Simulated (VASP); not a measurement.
# Zr2Cl in VASP: a series of runs

Runs on Zr2Cl. Level: PBE. Tasks: relaxation of cell and atoms, single point.

All numbers are computed with VASP 6.6.1; they aren't measurements. Logs are shortened: lines on timing, memory, paths and dates and some standing lists are left out, and cuts for length are marked.

## Step 1: The cell of the first run

It takes space group P4/mbm (No. 127, tetragonal). The conventional cell has a = 5.184 Å, b = 5.184 Å, c = 4.985 Å, α = 90.00°, β = 90.00°, γ = 90.00°. Zr (site symmetry m2m) has 4 Zr at 2.59 Å and 4 Cl at 3.07 to 3.12 Å within 3.4 Å. Within 4.0 Å of Cl (site symmetry mmm) lie 8 Zr at 3.07 to 3.12 Å and 4 Cl at 3.67 Å.

The cell was generated, and may not be a known phase.

## Step 2: Relaxation of cell and atoms, PBE

INCAR

```
SYSTEM = Zr2Cl
PREC = Accurate ; ENCUT = 500
EDIFF = 1E-7 ; ISMEAR = 0
SIGMA = 0.2 ; LREAL = .False.
LASPH = .True. ; NELM = 120
ALGO = Normal ; ISIF = 3
LWAVE = .False. ; LCHARG = .False.
GGA = PE ; IBRION = 2
NSW = 36 ; EDIFFG = -0.08
GGA_COMPAT = .False. ; NELMIN = 4
```

KPOINTS

```
regular mesh
0
Gamma
  3 3 3
  0 0 0
```

POSCAR

```
Zr2Cl
1.0
    5.1844058800      0.0000000000      0.0000000000
    0.0000000000      5.1844058800      0.0000000000
    0.0000000000      0.0000000000      4.9847765300
Zr Cl
4 2
Direct
    0.2440602500      0.7440602500      0.5000000000
    0.7559397500      0.2559397500      0.5000000000
    0.2559397500      0.2440602500      0.5000000000
    0.7440602500      0.7559397500      0.5000000000
    0.0000000000      0.5000000000      0.0000000000
    0.5000000000      0.0000000000      0.0000000000
```

Potentials or basis: VASP PAW PBE potentials, release 64 (Zr_sv, Cl).

Started as:

```bash
cat potpaw_PBE.64/Zr_sv/POTCAR potpaw_PBE.64/Cl/POTCAR > POTCAR
mpirun -np 1 vasp_std > vasp.out
```

OUTCAR:

```text
SYSTEM = Zr2Cl
   PREC = Accurate
   ENCUT = 500
   EDIFF = 1E-7
   ISMEAR = 0
   LREAL = .False.
   LASPH = .True.
   NELM = 120
   ISIF = 3
   GGA = PE
   IBRION = 2
   NSW = 36
   EDIFFG = -0.08
   NELMIN = 4

 ion  position               nearest neighbor table
   1  0.244  0.744  0.500-   3 2.59   4 2.59   3 2.59   4 2.59   5 3.07   5 3.07   6 3.12   6 3.12
                             2 3.58   2 3.67   2 3.67   2 3.75
   2  0.756  0.256  0.500-   3 2.59   4 2.59   4 2.59   3 2.59   5 3.07   5 3.07   6 3.12   6 3.12
                             1 3.58   1 3.67   1 3.67   1 3.75
   3  0.256  0.244  0.500-   1 2.59   2 2.59   1 2.59   2 2.59   6 3.07   6 3.07   5 3.12   5 3.12
                             4 3.58   4 3.67   4 3.67   4 3.75
   4  0.744  0.756  0.500-   1 2.59   2 2.59   2 2.59   1 2.59   6 3.07   6 3.07   5 3.12   5 3.12
                             3 3.58   3 3.67   3 3.67   3 3.75
   5  0.000  0.500  0.000-   1 3.07   2 3.07   1 3.07   2 3.07   3 3.12   4 3.12   3 3.12   4 3.12

   6  0.500  0.000  0.000-   3 3.07   4 3.07   3 3.07   4 3.07   1 3.12   2 3.12   1 3.12   2 3.12

  LATTYP: Found a simple tetragonal cell.
 ALAT       =     5.1844058800
 C/A-ratio  =     0.9614942667

  Lattice vectors:

 A1 = (   5.1844058800,   0.0000000000,   0.0000000000)
 A2 = (   0.0000000000,   5.1844058800,   0.0000000000)
 A3 = (   0.0000000000,   0.0000000000,   4.9847765300)

Analysis of symmetry for initial positions (statically):
=====================================================================
 Subroutine PRICEL returns:
 Original cell was already a primitive cell.

 Routine SETGRP: Setting up the symmetry group for a
 simple tetragonal supercell.

 Subroutine GETGRP returns: Found 16 space group operations
 (whereof  8 operations were pure point group operations)
 out of a pool of 16 trial point group operations.

The static configuration has the point symmetry C_4h.
 The point group associated with its full space group is D_4h.

Analysis of symmetry for dynamics (positions and initial velocities):
=====================================================================
 Subroutine PRICEL returns:
 Original cell was already a primitive cell.

 Routine SETGRP: Setting up the symmetry group for a
 simple tetragonal supercell.

 Subroutine GETGRP returns: Found 16 space group operations
 (whereof  8 operations were pure point group operations)
 out of a pool of 16 trial point group operations.

The dynamic configuration has the point symmetry C_4h.
 The point group associated with its full space group is D_4h.

 Subroutine INISYM returns: Found 16 space group operations
 (whereof  8 operations are pure point group operations),
 and found     1 'primitive' translations

----------------------------------------------------------------------------------------

                                     Primitive cell

  volume of cell :     133.9811

  direct lattice vectors                    reciprocal lattice vectors
     5.184405880  0.000000000  0.000000000     0.192886133  0.000000000  0.000000000
     0.000000000  5.184405880  0.000000000     0.000000000  0.192886133  0.000000000
     0.000000000  0.000000000  4.984776530     0.000000000  0.000000000  0.200610798

  length of vectors
     5.184405880  5.184405880  4.984776530     0.192886133  0.192886133  0.200610798

  position of ions in fractional coordinates (direct lattice)
     0.244060250  0.744060250  0.500000000
     0.755939750  0.255939750  0.500000000
     0.255939750  0.244060250  0.500000000
     0.744060250  0.755939750  0.500000000
     0.000000000  0.500000000  0.000000000
     0.500000000  0.000000000  0.000000000

  ion indices of the primitive-cell ions
   primitive index   ion index
                 1           1
                 2           2
                 3           3
                 4           4
                 5           5
                 6           6

----------------------------------------------------------------------------------------

 KPOINTS: regular mesh

Automatic generation of k-mesh.
 Grid dimensions read from file:
 generate k-points for:    3    3    3

 Generating k-lattice:

  Cartesian coordinates                     Fractional coordinates (reciprocal lattice)
     0.064295378  0.000000000  0.000000000     0.333333333  0.000000000  0.000000000
     0.000000000  0.064295378  0.000000000     0.000000000  0.333333333  0.000000000
     0.000000000  0.000000000  0.066870266     0.000000000  0.000000000  0.333333333

  Length of vectors
     0.064295378  0.064295378  0.066870266

  Shift w.r.t. Gamma in fractional coordinates (k-lattice)
     0.000000000  0.000000000  0.000000000

 Subroutine IBZKPT returns following result:
 ===========================================

 Found      6 irreducible k-points:

 Following reciprocal coordinates:
            Coordinates               Weight
  0.000000  0.000000  0.000000      1.000000
  0.333333  0.000000  0.000000      4.000000
  0.333333  0.333333  0.000000      4.000000
  0.000000  0.000000  0.333333      2.000000
  0.333333  0.000000  0.333333      8.000000
  0.333333  0.333333  0.333333      8.000000
   k-points           NKPTS =      6   k-points in BZ     NKDIM =      6   number of bands    NBANDS=     37
   number of dos      NEDOS =    301   number of ions     NIONS =      6
   total plane-waves  NPLWV =  57600
   dimension x,y,z NGX =    40 NGY =   40 NGZ =   36
   dimension x,y,z NGXF=    80 NGYF=   80 NGZF=   72
   ions per type =               4   2
   NGX,Y,Z   is equivalent  to a cutoff of  12.83, 12.83, 12.01 a.u.
   NGXF,Y,Z  is equivalent  to a cutoff of  25.65, 25.65, 24.01 a.u.
 SYSTEM =  Zr2Cl
   PREC   = accura    normal or accurate (medium, high low for compatibility)
   ISTART =      0    job   : 0-new  1-cont  2-samecut
   ICHARG =      2    charge: 1-file 2-atom 10-const
   ISPIN  =      1    spin polarized calculation?
   LNONCOLLINEAR =      F non collinear calculations
   LSORBIT =      F    spin-orbit coupling
   LASPH  =      T    aspherical Exc in radial PAW
   ENCUT  =  500.0 eV  36.75 Ry    6.06 a.u.   9.45  9.45  9.09*2*pi/ulx,y,z
   NELM   =    120;   NELMIN=  4; NELMDL= -5     # of ELM steps
   EDIFF  = 0.1E-06   stopping-criterion for ELM
   LREAL  =      F    real-space projection
   EDIFFG = -.8E-01   stopping-criterion for IOM
   NSW    =     36    number of steps for IOM
   IBRION =      2    ionic relax: 0-MD 1-quasi-New 2-CG
   NFREE  =      1    steps in history (QN), initial steepest desc. (CG)
   ISIF   =      3    stress and relaxation
   ISYM   =      2    0-nonsym 1-usesym 2-fastsym
   POTIM  = 0.5000    time-step for ionic-motion
   TEBEG  =    0.0;   TEEND  =   0.0 temperature during run
   PSTRESS=    0.0 pullay stress
   NELECT =      62.0000    total number of electrons
   NUPDOWN=      -1.0000    fix difference up-down
   EMIN   =  10.00;   EMAX   =-10.00  energy-range for DOS
   EFERMI =   0.00;   METHOD = LEGACY
   ISMEAR =     0;   SIGMA  =   0.20  broadening in eV -4-tet -1-fermi 0-gaus
   EFERMI_NEDOS =   21; number of points for ismear=-14 and -15
   IALGO  =     38    algorithm
   IMIX   =      4    mixing-type and parameters
     AMIX     =   0.40;   BMIX     =  1.00
     AMIX_MAG =   1.60;   BMIX_MAG =  1.00
  volume/ion in A,a.u.               =      22.33       150.69
  Fermi-wavevector in a.u.,A,eV,Ry     =   1.266264  2.392891 21.815906  1.603424
  Thomas-Fermi vector in A             =   2.399474
   LORBIT       =      0    0 simple, 1 ext, 2 COOP (PROOUT), +10 PAW based schemes
   GGA     = PE    functional components
   LHFCALC =     F    Hartree Fock is set to
   AEXX    =    0.0000 exact exchange contribution
   IVDW    =     0    specifies the selected vdW correction
   LEPSILON=     F    determine dielectric tensor
   LRPA    =     F    only Hartree local field effects (RPA)
 conjugate gradient relaxation of ions
 non-spin polarized calculation
 Gauss-broadening in eV      SIGMA  =   0.20
  energy-cutoff  :      500.00
  volume of cell :      133.98
 maximum number of plane-waves:      3438
 NGX is ok and might be reduce to    40

--------------------------------------- Ionic step        1  -------------------------------------------

 number of electron      62.0000000 magnetization

 Free energy of the ion-electron system (eV)
  ---------------------------------------------------
  ext. energy  EPLUGINS =         0.00000000
  ---------------------------------------------------
  free energy    TOTEN  =       -34.13340061 eV

  energy without entropy =      -34.02925704  energy(sigma->0) =      -34.08132883

------------------------ aborting loop because EDIFF is reached ----------------------------------------

  FORCE on cell =-STRESS in cart. coord.  units (eV):
  Direction    XX          YY          ZZ          XY          YZ          ZX
  --------------------------------------------------------------------------------------
  -------------------------------------------------------------------------------------
  Total       18.1286639     18.1286639     -2.3609357      0.0000000      0.0000000      0.0000000
  in kB      216.7867318    216.7867318    -28.2326118      0.0000000      0.0000000      0.0000000
  external PRESSURE =     135.1136172 kB  Pullay stress =       0.0000000 kB
[... 101 lines left out ...]
  FREE ENERGIE OF THE ION-ELECTRON SYSTEM (eV)
  ---------------------------------------------------
  free  energy   TOTEN  =       -35.5472859180 eV

  energy  without entropy=      -35.4297020424  energy(sigma->0) =      -35.48849398

 E-fermi :   7.9883     XC(G=0): -10.1543

 val. band max:        7.9588374807   @ k =   0.3333   0.0000   0.3333
 cond. band min:       7.9885100442   @ k =   0.3333   0.3333   0.3333
 fundamental gap:      0.0296725636
 Fermi energy:         7.9882525409

 k-point     1 :       0.0000    0.0000    0.0000
  band No.  band energies     occupation
      1     -41.2926      2.00000
      2     -41.1359      2.00000
      3     -41.1359      2.00000
      4     -41.0370      2.00000
      5     -19.9663      2.00000
      6     -19.6272      2.00000
[... 229 lines left out ...]
     36       8.9508      0.00000
     37       9.3617      0.00000

[... ionic steps 4 to 29 ...]

--------------------------------------- Ionic step       30  -------------------------------------------

 number of electron      61.9999997 magnetization

------------------------ aborting loop because EDIFF is reached ----------------------------------------
[... 75 lines left out ...]
--------------------------------------- Ionic step       32  -------------------------------------------

 number of electron      61.9999995 magnetization

 Free energy of the ion-electron system (eV)
  ---------------------------------------------------
  ext. energy  EPLUGINS =         0.00000000
  ---------------------------------------------------
  free energy    TOTEN  =       -36.62935525 eV

  energy without entropy =      -36.47277307  energy(sigma->0) =      -36.55106416

 E-fermi :   6.4563     XC(G=0):  -9.5627

 val. band max:        6.4551730783   @ k =   0.3333   0.3333   0.3333
 cond. band min:       6.4793651599   @ k =   0.3333   0.0000   0.3333
 fundamental gap:      0.0241920816
 Fermi energy:         6.4562608542

 k-point     1 :       0.0000    0.0000    0.0000
  band No.  band energies     occupation
      1     -42.6605      2.00000
      2     -42.4466      2.00000
      3     -42.4466      2.00000
      4     -42.4144      2.00000
      5     -21.3970      2.00000
      6     -20.9338      2.00000
[... 262 lines left out ...]
  FREE ENERGIE OF THE ION-ELECTRON SYSTEM (eV)
  ---------------------------------------------------
  free  energy   TOTEN  =       -36.6293552491 eV

  energy  without entropy=      -36.4727730738  energy(sigma->0) =      -36.55106416

 reached required accuracy - stopping structural energy minimisation
```

Run time: 18 min. Hardware: 1 thread of Intel Xeon (Emerald Rapids), shared host; peak memory 0.24 GiB.

What came out:

```
Free energy                           : -36.6294 eV
Relaxed volume                        : 26.33 Å³/atom
Relaxed cell                          : a = 5.649 Å, b = 5.649 Å, c = 4.951 Å, α = 90.00°, β = 90.00°, γ = 90.00°
Space group after relaxing (to 0.1 Å) : P4/mbm (No. 127)
Energy gained by relaxing             : 416.0 meV/atom
Ionic steps                           : 32
Pressure after relaxing               : -0.3 GPa
Largest force after relaxing          : 0.063 eV/Å
Band gap on the k mesh                : zero (bands 31 and 32 overlap by 0.57 eV)
```

Forces in eV/Å, atoms in the order of the input:
```
Zr   0.045  0.045  0.000
Zr  -0.045 -0.045  0.000
Zr  -0.045  0.045  0.000
Zr   0.045 -0.045  0.000
Cl   0.000  0.000  0.000
Cl   0.000  0.000  0.000
```

The path:
```csv
step,energy change (eV),largest force (eV/Å),pressure (GPa),volume (Å³)
1,0.0000,0.3974,13.51,133.98
2,-1.0223,0.2348,-5.58,172.55
3,-1.4139,0.3109,-1.06,156.69
4,-1.4138,0.3125,-0.88,156.22
5,-1.4666,0.3883,-0.45,153.43
6,-1.5475,0.5863,0.85,146.02
7,-1.5561,0.7450,4.29,131.22
8,-1.5732,0.7354,4.27,130.94
9,-1.6198,0.6825,4.27,130.05
10,-1.6756,0.4754,4.68,128.19
11,-1.4862,0.3759,7.54,124.07
12,-1.6808,0.4075,4.85,127.74
13,-1.7349,0.4150,3.72,129.56
14,-1.8266,0.4360,0.68,135.12
15,-1.8355,0.4439,-0.40,137.42
16,-1.8548,0.4457,-0.38,137.66
17,-1.9151,0.4377,-0.33,138.36
18,-2.0381,0.3515,-0.15,139.72
19,-2.2326,0.0063,0.90,142.23
20,-2.3285,0.4936,4.09,146.47
21,-2.3467,0.4767,3.83,147.55
22,-2.3844,0.4350,3.04,150.78
23,-2.3408,0.6108,1.77,157.24
24,-2.3913,0.4413,2.67,152.37
25,-2.4097,0.4028,2.34,152.97
26,-2.4502,0.3043,1.36,154.76
27,-2.4696,0.1294,-0.53,158.37
28,-2.4723,0.1761,-0.04,157.42
29,-2.4778,0.1608,-0.08,157.49
30,-2.4899,0.1176,-0.17,157.70
31,-2.4946,0.0360,-0.30,158.09
32,-2.4960,0.0630,-0.27,157.97
```

Final structure:
```
Zr Cl
1.0
     5.64872    0.00000    0.00000
     0.00000    5.64872    0.00000
     0.00000    0.00000    4.95068
Zr Cl
4 2
Direct
  0.17802 0.67802 0.50000
  0.82198 0.32198 0.50000
  0.32198 0.17802 0.50000
  0.67802 0.82198 0.50000
  0.00000 0.50000 0.00000
  0.50000 0.00000 0.00000
```

Levels at points of the mesh, in eV from the Fermi level:
```
           k point  band 28  band 29  band 30  band 31  band 32  band 33  band 34  band 35
(0.00, 0.00, 0.00)    -1.09    -0.62    -0.23    -0.23     0.35     0.41     0.56     1.15
```

Caveat: the k points lie up to 0.42 Å⁻¹ apart in the final cell, too coarse for converged energies and pressures of a metal; the volume moved by over 15 % at a fixed basis, so the end points are rough; the relaxation stopped at a loose force limit of 0.08 eV/Å, so its end isn't a converged minimum.

## Step 3: Single point, PBE

This run uses another cell than the first one, of 25.02 Å³/atom.

INCAR

```
ALGO     = Normal         # electronic algorithm
EDIFF    = 1E-6           # SCF threshold, eV
ENCUT    = 500            # plane-wave cutoff, eV
GGA      = PE             # functional
GGA_COMPAT= F            
ISIF     = 2              # what is computed and relaxed
ISMEAR   = 0              # smearing method
LASPH    = T              # aspherical terms in the spheres
LCHARG   = F              # write CHGCAR
LREAL    = F              # projectors in reciprocal space
LWAVE    = F              # write WAVECAR
NBANDS   = 40             # bands
NELM     = 120            # most SCF steps
PREC     = Accurate       # precision mode
SIGMA    = 0.2            # smearing width, eV
```

KPOINTS

```
k-points
0
Gamma
  3 3 5
```

POSCAR

```
Zr2Cl
1.0
    6.9478653341      0.0000000000      0.0000000000
    0.0000000000      6.9478653341      0.0000000000
    0.0000000000      0.0000000000      3.1101301592
Zr Cl
4 2
Direct
    0.2499680121      0.7499680121      0.0000000000
    0.7500319879      0.2500319879      0.0000000000
    0.2500319879      0.2499680121      0.0000000000
    0.7499680121      0.7500319879      0.0000000000
    0.0000000000      0.5000000000      0.0000000000
    0.5000000000      0.0000000000      0.0000000000
```

Potentials or basis: VASP PAW PBE potentials, release 64 (Zr_sv, Cl).

Started as:

```bash
cat potpaw_PBE.64/Zr_sv/POTCAR potpaw_PBE.64/Cl/POTCAR > POTCAR
mpirun -np 1 vasp_std > vasp.out
```

It took 42 s on 1 thread of Intel Xeon 8481C, shared host; peak memory 0.25 GiB.

It converged, with:

```
Free energy            : -36.7697 eV
Pressure               : -0.2 GPa
Largest force          : 0.004 eV/Å
Band gap on the k mesh : zero (bands 31 and 32 overlap by 1.03 eV)
```

Forces on the atoms (eV/Å):
```
Zr   0.003  0.003  0.000
Zr  -0.003 -0.003  0.000
Zr  -0.003  0.003  0.000
Zr   0.003 -0.003  0.000
Cl   0.000  0.000  0.000
Cl   0.000  0.000  0.000
```

Stress tensor (GPa, compression positive):
```
-0.25  0.00  0.00
 0.00 -0.25  0.00
 0.00  0.00 -0.03
```

Levels at points of the mesh, in eV from the Fermi level:
```tsv
k point	band 27	band 28	band 29	band 30	band 31	band 32	band 33	band 34	band 35	band 36
(0.00, 0.00, 0.00)	-1.84	-1.84	-1.32	-1.13	-0.52	-0.09	-0.09	0.89	1.99	1.99
```

Caveat: the k points lie up to 0.40 Å⁻¹ apart, too coarse for converged energies and pressures of a metal.

The gap in the log of VASP goes by the Fermi energy; the results here count the filled bands.